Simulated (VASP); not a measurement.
A run of VASP 6.6.1 is set up as follows.

INCAR

```
SYSTEM = WC
ALGO     = Normal         ! electronic algorithm
EDIFF    = 1E-6           ! SCF threshold, eV
ENCUT    = 600            ! plane-wave cutoff, eV
GGA_COMPAT= .FALSE.      
ISIF     = 2              ! what is computed and relaxed
ISMEAR   = 0              ! smearing method
LASPH    = .TRUE.         ! aspherical terms in the spheres
LCHARG   = .FALSE.        ! write CHGCAR
LREAL    = .FALSE.        ! projectors in reciprocal space
LWAVE    = .FALSE.        ! write WAVECAR
NBANDS   = 16             ! bands
NELM     = 120            ! most SCF steps
PREC     = Accurate       ! precision mode
SIGMA    = 0.1            ! smearing width, eV
```

File KPOINTS:

```
k-points
0
G
  18 18 14
  0 0 0
```

POSCAR

```
WC
1.0
    2.8820700000      0.0000000000      0.0000000000
   -1.4410350000      2.4959458400      0.0000000000
    0.0000000000      0.0000000000      2.8238700000
W C
1 1
Direct
    0.0000000000      0.0000000000      0.0000000000
    0.6666666700      0.3333333300      0.5000000000
```

Potentials or basis: VASP PAW LDA potentials, release 64 (W_sv, C).

Run with:

```sh
$ cat potpaw_LDA.64/W_sv/POTCAR potpaw_LDA.64/C/POTCAR > POTCAR
$ mpirun -np 1 vasp_std > vasp.out
```

Problem. What does it give for the band gap on the k mesh?

Solution. Zero (bands 9 and 10 overlap by 1.28 eV).

Problem. What does it give for the pressure?

Solution. 1.1 GPa.

Stress tensor (GPa, compression positive):
```
 2.18  0.00  0.00
 0.00  2.18  0.00
 0.00  0.00 -0.99
```

Caveat: spin-orbit coupling is left out, which moves the levels of the heavy elements.

Run time: the LDA single point behind this (2 atoms in its input) took 67 s of wall time on one MPI rank of Intel Xeon 8481C. The host was shared, so the time is rough.
